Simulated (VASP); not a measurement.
Write the native input for VASP 6.6.1 that does the following.

- Task: single point
- Functional: PBE
- Potentials or basis: VASP PAW PBE potentials, release 64 (Si, N)
- Cutoff: 600 eV
- k mesh: 4 × 4 × 3
- Occupations: gaussian, width 0.2 eV
- Spin: no spin polarisation
- Dipole correction: no
- Further INCAR settings: ALGO = Normal; EDIFF = 1e-06; NBANDS = 26

The structure of Si7N lies in POSCAR:

```
Si7N
1.0
    5.0579899707      0.0000000032      0.0000000000
   -2.5289949882      4.3803478051      0.0000000000
    0.0000000000      0.0000000000      5.2121175463
Si N
7 1
Direct
    0.3333333333      0.6666666667      0.7976365325
    0.0000000000      0.0000000000      0.3833253263
   -0.1693934075      0.6614811899      0.8080924684
    0.3385188101      0.1691254026      0.8080924684
    0.8308745974      1.1693934075      0.8080924684
    0.3333333333      0.6666666667      0.3184305772
    0.6666666667      0.3333333333      0.3634462352
    0.0000000000      0.0000000000      0.0352768035
```

The cell was generated, and may not be a known phase.

One way to write it, as run:

INCAR

```
  PREC = Accurate
  ENCUT = 600
  EDIFF = 1E-6
  ISMEAR = 0
  SIGMA = 0.2
  LREAL = F
  LASPH = T
  NELM = 120
  ALGO = Normal
  ISIF = 2
  LWAVE = F
  LCHARG = T
  GGA = PE
  LELF = T
  LVHAR = T
  NBANDS = 26
  GGA_COMPAT = F
```

KPOINTS

```
Automatic mesh
0
Gamma
  4 4 3
```

Potentials or basis: VASP PAW PBE potentials, release 64 (Si, N).

Command:

```console
$ cat potpaw_PBE.64/Si/POTCAR potpaw_PBE.64/N/POTCAR > POTCAR
$ mpirun -np 1 vasp_std > vasp.out
```

It gave:

```json
{
 "Pressure": "0.4 GPa",
 "Largest force": "0.065 eV/Å",
 "Band gap on the k mesh": "zero (an odd number of electrons rules out a gap without spin polarisation)"
}
```

Caveat: the k points lie up to 0.40 Å⁻¹ apart, too coarse for converged energies and pressures of a metal; an odd number of electrons without spin polarisation forces a metal; a magnetic or distorted state may lie lower.

It took 66 s on 1 thread of Intel Xeon 8481C, on a shared host, peak memory 0.24 GiB.
